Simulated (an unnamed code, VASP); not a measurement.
## One calculation of TaN, two programs

```xyz
6
Lattice="5.2259 0.0000 0.0000 -2.6129 4.5258 0.0000 0.0000 0.0000 2.9226" Properties=species:S:1:pos:R:3 pbc="T T T"
Ta    0.0000    3.0172    1.4613
Ta    2.6129    1.5086    1.4613
Ta    0.0000    0.0000    0.0000
N     2.0511    0.0000    0.0000
N     1.5874    2.7494    0.0000
N    -1.0256    1.7763    0.0000
```

Alike in both runs: functional PBE; k mesh 12 × 12 × 12; occupations gaussian, width 0.1 eV; no spin polarisation.

The unnamed code relaxed the structure, and its values are those at the end. VASP's run is a single point on that final structure, the one shown.

|  | VASP | unnamed code |
| --- | --- | --- |
| version | VASP 6.6.1 | unnamed code |
| potentials or method | VASP PAW PBE potentials, release 64 (Ta_pv, N) | scalar-relativistic, plane waves, PAW |
| plane-wave cutoff (eV) | 520 | 420 |
| valence electrons in the cell | 48 | 54 |

The unnamed code gave:

```
gap on the k mesh at the Fermi level (eV) : none
pressure (GPa)                            : 0.0
```

**Question.** Estimate VASP's values.

**Answer.** gap on the k mesh at the Fermi level (eV): none; pressure (GPa): 0.7.

A gap of «none» marks a metal or a gap that the smearing closes. VASP's potentials hold 48 valence electrons a cell and the unnamed code's 54, so a difference there can come from the potentials and not from the codes.

Neither program's run includes spin-orbit coupling.

Cost of the runs:

|  | unnamed code | VASP |
| --- | --- | --- |
| wall time | 197 s | not given |
| run on | 1 thread | 1 core |
| processor | Intel Xeon Platinum 8488C (Sapphire Rapids) | Intel Xeon 6975P-C (Granite Rapids) |
| launch command | `dft run input.yaml --threads 1 --pin off --max-ram 2560MiB --backend cpu --events-out ev --progress --plain --runs-dir out` | `mpirun -np 1 vasp_std > vasp.out` |

Each run was timed once on a shared host, so it is rough. The unnamed code's time covers its whole relaxation, of 8 steps. The unnamed code was a development build. These times show the scale of the cost.
